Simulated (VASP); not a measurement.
# SiC (F-43m) in VASP: a series of runs

SiC is run at these levels: LDA; tasks: relaxation of cell and atoms, single point.

Everything below comes from runs of VASP 6.6.1. Logs are shortened: lines on timing, memory, paths and dates and some standing lists are left out, and cuts for length are marked.

### 1 The cell of the first run

The structure is cubic, space group F-43m (No. 216). The conventional cell has a = 4.358 Å, b = 4.358 Å, c = 4.358 Å, α = 90.00°, β = 90.00°, γ = 90.00°. Si (site symmetry -43m) has 4 C at 1.89 Å within 2.5 Å. Within 2.5 Å of C (site symmetry -43m) lie 4 Si at 1.89 Å.

### 2 Relaxation of cell and atoms, LDA

The input, INCAR:

```
SYSTEM = SiC
ALGO     = Normal         ! electronic algorithm
EDIFF    = 1E-7           ! SCF threshold, eV
EDIFFG   = -0.002         ! ionic threshold
ENCUT    = 600            ! plane-wave cutoff, eV
GGA_COMPAT= .FALSE.      
IBRION   = 2              ! ionic algorithm
ISIF     = 3              ! what is computed and relaxed
ISMEAR   = 0              ! smearing method
LASPH    = .TRUE.         ! aspherical terms in the spheres
LCHARG   = .FALSE.        ! write CHGCAR
LREAL    = .FALSE.        ! projectors in reciprocal space
LWAVE    = .FALSE.        ! write WAVECAR
NELM     = 120            ! most SCF steps
NELMIN   = 4            
NSW      = 100            ! ionic steps
PREC     = Accurate       ! precision mode
SIGMA    = 0.02           ! smearing width, eV
```

The input, KPOINTS:

```
k-points
0
G
  10 10 10
  0 0 0
```

The input, POSCAR:

```
SiC
1.0
    0.0000000000      2.1790000000      2.1790000000
    2.1790000000      0.0000000000      2.1790000000
    2.1790000000      2.1790000000      0.0000000000
Si C
1 1
Direct
    0.0000000000      0.0000000000      0.0000000000
    0.2500000000      0.2500000000      0.2500000000
```

Potentials or basis: VASP PAW LDA potentials, release 64 (Si, C).

Run with:

```
$ cat potpaw_LDA.64/Si/POTCAR potpaw_LDA.64/C/POTCAR > POTCAR
$ mpirun -np 1 vasp_std > vasp.out
```

OUTCAR:

```text
SYSTEM = SiC
   EDIFF = 1E-7
   EDIFFG = -0.002
   ENCUT = 600
   IBRION = 2
   ISIF = 3
   ISMEAR = 0
   LASPH = .TRUE.
   LREAL = .FALSE.
   NELM = 120
   NELMIN = 4
   NSW = 100
   PREC = Accurate

 ion  position               nearest neighbor table
   1  0.000  0.000  0.000-   2 1.89   2 1.89   2 1.89   2 1.89
   2  0.250  0.250  0.250-   1 1.89   1 1.89   1 1.89   1 1.89

  LATTYP: Found a face centered cubic cell.
 ALAT       =     4.3580000000

  Lattice vectors:

 A1 = (   0.0000000000,   2.1790000000,   2.1790000000)
 A2 = (   2.1790000000,   0.0000000000,   2.1790000000)
 A3 = (   2.1790000000,   2.1790000000,   0.0000000000)

Analysis of symmetry for initial positions (statically):
=====================================================================
 Subroutine PRICEL returns:
 Original cell was already a primitive cell.

 Routine SETGRP: Setting up the symmetry group for a
 face centered cubic supercell.

 Subroutine GETGRP returns: Found 24 space group operations
 (whereof 24 operations were pure point group operations)
 out of a pool of 48 trial point group operations.

The static configuration has the point symmetry T_d .

Analysis of symmetry for dynamics (positions and initial velocities):
=====================================================================
 Subroutine PRICEL returns:
 Original cell was already a primitive cell.

 Routine SETGRP: Setting up the symmetry group for a
 face centered cubic supercell.

 Subroutine GETGRP returns: Found 24 space group operations
 (whereof 24 operations were pure point group operations)
 out of a pool of 48 trial point group operations.

The dynamic configuration has the point symmetry T_d .

 Subroutine INISYM returns: Found 24 space group operations
 (whereof 24 operations are pure point group operations),
 and found     1 'primitive' translations

----------------------------------------------------------------------------------------

                                     Primitive cell

  volume of cell :      20.6920

  direct lattice vectors                    reciprocal lattice vectors
     0.000000000  2.179000000  2.179000000    -0.229463056  0.229463056  0.229463056
     2.179000000  0.000000000  2.179000000     0.229463056 -0.229463056  0.229463056
     2.179000000  2.179000000  0.000000000     0.229463056  0.229463056 -0.229463056
[... 92 lines left out ...]
   POTIM  = 0.5000    time-step for ionic-motion
   TEBEG  =    0.0;   TEEND  =   0.0 temperature during run
   PSTRESS=    0.0 pullay stress
   NELECT =       8.0000    total number of electrons
   NUPDOWN=      -1.0000    fix difference up-down
   EMIN   =  10.00;   EMAX   =-10.00  energy-range for DOS
   EFERMI =   0.00;   METHOD = LEGACY
   ISMEAR =     0;   SIGMA  =   0.02  broadening in eV -4-tet -1-fermi 0-gaus
   EFERMI_NEDOS =   21; number of points for ismear=-14 and -15
   IALGO  =     38    algorithm
   IMIX   =      4    mixing-type and parameters
     AMIX     =   0.40;   BMIX     =  1.00
     AMIX_MAG =   1.60;   BMIX_MAG =  1.00
  volume/ion in A,a.u.               =      10.35        69.82
  Fermi-wavevector in a.u.,A,eV,Ry     =   1.192626  2.253736 19.352338  1.422357
  Thomas-Fermi vector in A             =   2.328660
   LORBIT       =      0    0 simple, 1 ext, 2 COOP (PROOUT), +10 PAW based schemes
   GGA     = CA    functional components
   LHFCALC =     F    Hartree Fock is set to
   AEXX    =    0.0000 exact exchange contribution
   IVDW    =     0    specifies the selected vdW correction
   LEPSILON=     F    determine dielectric tensor
   LRPA    =     F    only Hartree local field effects (RPA)
 conjugate gradient relaxation of ions
 non-spin polarized calculation
 Gauss-broadening in eV      SIGMA  =   0.02
  energy-cutoff  :      600.00
  volume of cell :       20.69
 maximum number of plane-waves:       701
 NGX is ok and might be reduce to    28

--------------------------------------- Ionic step        1  -------------------------------------------

 number of electron       8.0000000 magnetization

 Free energy of the ion-electron system (eV)
  ---------------------------------------------------
  ext. energy  EPLUGINS =         0.00000000
  ---------------------------------------------------
  free energy    TOTEN  =       -16.63997366 eV

  energy without entropy =      -16.63997366  energy(sigma->0) =      -16.63997366

------------------------ aborting loop because EDIFF is reached ----------------------------------------

  FORCE on cell =-STRESS in cart. coord.  units (eV):
  Direction    XX          YY          ZZ          XY          YZ          ZX
  --------------------------------------------------------------------------------------
  -------------------------------------------------------------------------------------
  Total       -0.5406825     -0.5406825     -0.5406825      0.0000000     -0.0000000      0.0000000
  in kB      -41.8650138    -41.8650138    -41.8650138      0.0000000     -0.0000000      0.0000000
  external PRESSURE =     -41.8650138 kB  Pullay stress =       0.0000000 kB
[... 59 lines left out ...]
--------------------------------------- Ionic step        3  -------------------------------------------

 number of electron       8.0000000 magnetization

 Free energy of the ion-electron system (eV)
  ---------------------------------------------------
  ext. energy  EPLUGINS =         0.00000000
  ---------------------------------------------------
  free energy    TOTEN  =       -16.64514532 eV

  energy without entropy =      -16.64514532  energy(sigma->0) =      -16.64514532

 E-fermi :   8.4412     XC(G=0): -11.6372

 val. band max:        8.2775220872   @ k =   0.0000   0.0000   0.0000
 cond. band min:       9.5666144554   @ k =   0.5000   0.5000   0.0000
 fundamental gap:      1.2890923682
 Fermi energy:         8.4411551413

 k-point     1 :       0.0000    0.0000    0.0000
  band No.  band energies     occupation
      1      -7.1865      2.00000
      2       8.2775      2.00000
      3       8.2775      2.00000
      4       8.2775      2.00000
      5      14.7927      0.00000
      6      15.6016      0.00000
      7      15.6016      0.00000
      8      15.6016      0.00000
[... 243 lines left out ...]
 k-point    24 :       0.4000    0.3000    0.0000
  band No.  band energies     occupation
      1      -3.9739      2.00000
      2       2.7221      2.00000
      3       5.0744      2.00000
      4       5.6156      2.00000
      5      11.0959      0.00000
      6      13.8588      0.00000
      7      19.9646      0.00000
      8      20.2349      0.00000

 [... further k-points ...]
[... 5 lines left out ...]
  --------------------------------------------------------------------------------------
  -------------------------------------------------------------------------------------
  Total       -0.0020708     -0.0020708     -0.0020708     -0.0000000      0.0000000      0.0000000
  in kB       -0.1634112     -0.1634112     -0.1634112     -0.0000000      0.0000000      0.0000000
  external PRESSURE =      -0.1634112 kB  Pullay stress =       0.0000000 kB
[... 17 lines left out ...]
  FREE ENERGIE OF THE ION-ELECTRON SYSTEM (eV)
  ---------------------------------------------------
  free  energy   TOTEN  =       -16.6451453178 eV

  energy  without entropy=      -16.6451453178  energy(sigma->0) =      -16.64514532

 reached required accuracy - stopping structural energy minimisation
```

OSZICAR:

```text
N       E                     dE             d eps       ncg     rms          rms(c)
DAV:   1     0.581499613906E+01    0.58150E+01   -0.43903E+03   768   0.949E+02
DAV:   2    -0.182320576741E+02   -0.24047E+02   -0.22653E+02  1064   0.115E+02
DAV:   3    -0.186717729482E+02   -0.43972E+00   -0.43972E+00   888   0.195E+01
DAV:   4    -0.186733081156E+02   -0.15352E-02   -0.15352E-02  1160   0.127E+00
[... 23 lines left out ...]
DAV:   3    -0.166452241059E+02    0.45539E-03   -0.69863E-04   968   0.188E-01    0.509E-02
DAV:   4    -0.166451473848E+02    0.76721E-04   -0.10991E-04   864   0.634E-02    0.182E-02
DAV:   5    -0.166451455051E+02    0.18797E-05   -0.24831E-06  1064   0.132E-02    0.121E-02
DAV:   6    -0.166451453561E+02    0.14901E-06   -0.12230E-07   752   0.322E-03    0.227E-03
DAV:   7    -0.166451453178E+02    0.38309E-07   -0.63843E-08   472   0.157E-03
   3 F= -.16645145E+02 E0= -.16645145E+02  d E =-.517166E-02
```

Run time: 18 s. Hardware: 1 thread of Intel Xeon 8481C, shared host; peak memory 0.14 GiB.

Results:

```
Free energy                           : -16.6451 eV
Relaxed volume                        : 10.15 Å³/atom
Relaxed cell                          : a = 3.062 Å, b = 3.062 Å, c = 3.062 Å, α = 60.00°, β = 60.00°, γ = 60.00°
Space group after relaxing (to 0.1 Å) : F-43m (No. 216)
Energy gained by relaxing             : 2.6 meV/atom
Ionic steps                           : 3
Pressure after relaxing               : 0.0 GPa
Band gap on the k mesh                : 1.29 eV (least direct gap 4.52 eV)
```

Step by step:
| step | energy change (eV) | largest force (eV/Å) | pressure (GPa) | volume (Å³) |
| --- | --- | --- | --- | --- |
| 1 | 0.0000 | 0.0000 | -4.19 | 20.69 |
| 2 | 0.0009 | 0.0000 | 4.84 | 19.89 |
| 3 | -0.0052 | 0.0000 | -0.02 | 20.30 |

Final structure:
```xyz
2
Lattice="0.0000 2.1653 2.1653 2.1653 0.0000 2.1653 2.1653 2.1653 0.0000" Properties=species:S:1:pos:R:3 pbc="T T T"
Si    0.0000    0.0000    0.0000
C     1.0826    1.0826    1.0826
```

A k mesh can miss the band edges. LDA usually gives volumes a few per cent too small.

[end of part 1 of 3]
